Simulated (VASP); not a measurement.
Write the native input for VASP 6.6.1 that does the following.

```yaml
Task: single point
Functional: PBE
Potentials_or_basis: VASP PAW PBE potentials, release 64 (O_h, C_h)
Cutoff: 1340 eV
k_mesh: 9 × 9 × 9
Occupations: gaussian, width 0.014 eV
Spin: no spin polarisation
Dipole_correction: no
Further_INCAR_settings: ALGO = Normal; EDIFF = 1e-06; NBANDS = 25
```

The structure of CO2 lies in POSCAR:

```
CO2
1.0
   -1.9747270000      1.9747270000      3.0140580000
    1.9747270000     -1.9747270000      3.0140580000
    1.9747270000      1.9747270000     -3.0140580000
O C
4 2
Direct
    0.8750000000      0.9597980000      0.5847980000
    0.3750000000      0.2902020000      0.4152020000
    0.0402020000      0.6250000000      0.9152020000
    0.7097980000      0.1250000000      0.0847980000
    0.0000000000      0.0000000000      0.0000000000
    0.7500000000      0.2500000000      0.5000000000
```

These files were run (other wordings do the same):

INCAR

```
  PREC = Accurate
  ENCUT = 1340
  EDIFF = 1E-6
  ISMEAR = 0
  SIGMA = 0.014
  LREAL = False
  LASPH = True
  NELM = 120
  ALGO = Normal
  ISIF = 2
  LWAVE = False
  LCHARG = True
  GGA = PE
  LELF = True
  LVHAR = True
  NBANDS = 25
  GGA_COMPAT = False
```

KPOINTS

```
Automatic mesh
0
Gamma
  9 9 9
```

Potentials or basis: VASP PAW PBE potentials, release 64 (O_h, C_h).

Command:

```console
$ cat potpaw_PBE.64/O_h/POTCAR potpaw_PBE.64/C_h/POTCAR > POTCAR
$ mpirun -np 1 vasp_std > vasp.out
```

Results of the run:

```json
{
  "Pressure": "-0.8 GPa",
  "Largest force": "0.013 eV/Å",
  "Band gap on the k mesh": "7.71 eV (least direct gap 8.15 eV)"
}
```

It took 8.4 min on 1 thread of Intel(R) Xeon(R) Platinum 8488C (Sapphire Rapids) (shared host), peak memory 0.51 GiB.
